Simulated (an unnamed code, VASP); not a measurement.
## HfSiO4: VASP beside the unnamed code

File INCAR:

```
PREC = Accurate
ENCUT = 520
EDIFF = 1E-6
ISMEAR = 0
SIGMA = 0.1
LREAL = F
LASPH = T
NELM = 80
ALGO = Normal
ISIF = 2
LWAVE = F
LCHARG = F
GGA = PE
NBANDS = 28
```

Contents of KPOINTS:

```
regular mesh
0
Gamma
  4 4 4
```

Contents of POSCAR:

```
HfSiO4
1.0
    4.0528391800      0.0000000000      0.0000000000
    0.0000000000      4.0528391800      0.0000000000
    0.0000000000      0.0000000000      4.2712042900
Hf Si O
1 1 4
Direct
    0.5000000000      0.5000000000      0.5582156700
    0.0000000000      0.0000000000      0.7634069700
    0.3162452200      0.0000000000      0.0203691800
    0.6837547800      0.0000000000      0.0203691800
    0.0000000000      0.3162452200      0.0203691800
    0.0000000000      0.6837547800      0.0203691800
```

Input for the unnamed code:

```yaml
crystal:
  lattice:
    - [4.05283918, 0.0, 0.0]
    - [0.0, 4.05283918, 0.0]
    - [0.0, 0.0, 4.27120429]
  atoms:
    - { symbol: Hf, position: [0.5, 0.5, 0.55821567] }
    - { symbol: Si, position: [0.0, 0.0, 0.76340697] }
    - { symbol: O, position: [0.31624522, 0.0, 0.02036918] }
    - { symbol: O, position: [0.68375478, 0.0, 0.02036918] }
    - { symbol: O, position: [0.0, 0.31624522, 0.02036918] }
    - { symbol: O, position: [0.0, 0.68375478, 0.02036918] }
basis:
  ecutwfc: 420
kpoints:
  mp_grid: { grid: [4, 4, 4] }
hamiltonian:
  xc: pbe
scf:
  occupations: { method: gaussian, width: 0.1 }
  lower_state_search: "off"
output:
  forces: true
  stress: true
  eigenvalues: true
```

Alike in both runs: task single point; functional PBE; k mesh 4 × 4 × 4; occupations gaussian, width 0.1 eV; no spin polarisation.

|  | VASP | unnamed code |
| --- | --- | --- |
| version | VASP 6.6.1 | unnamed code |
| potentials or method | VASP PAW PBE potentials, release 64 (Hf_pv, Si, O) | scalar-relativistic, plane waves, PAW |
| plane-wave cutoff (eV) | 520 | 420 |
| valence electrons in the cell | 38 | 54 |

```csv
,VASP,unnamed code,unnamed code less VASP
gap on the k mesh at the Fermi level (eV),none,none,-
rms of the force components (eV/Å),2.534,2.519,-0.0149
```

Atom by atom the forces differ by 0.044 eV/Å (rms over components). A gap of «none» marks a metal or a gap that the smearing closes. With one functional, cell and mesh, what is left measures potentials, basis and numerics. VASP's potentials hold 38 valence electrons a cell and the unnamed code's 54, so a difference there can come from the potentials and not from the codes.

The k mesh is coarse, so the values compare programs but aren't converged. Spin-orbit coupling is off throughout.

Run times:

- unnamed code: 6.6 s of wall time on 1 thread of an Intel Xeon Platinum 8259CL (Skylake/Cascade Lake), started by `dft run input.yaml --threads 1 --pin off --max-ram 2560MiB --backend cpu --events-out ev --progress --plain --runs-dir out`.

Each time is that of a single run on a host shared with other jobs, which can slow it. A time includes anything else that the run computed. The unnamed code was a development build. These times show the scale of the cost.
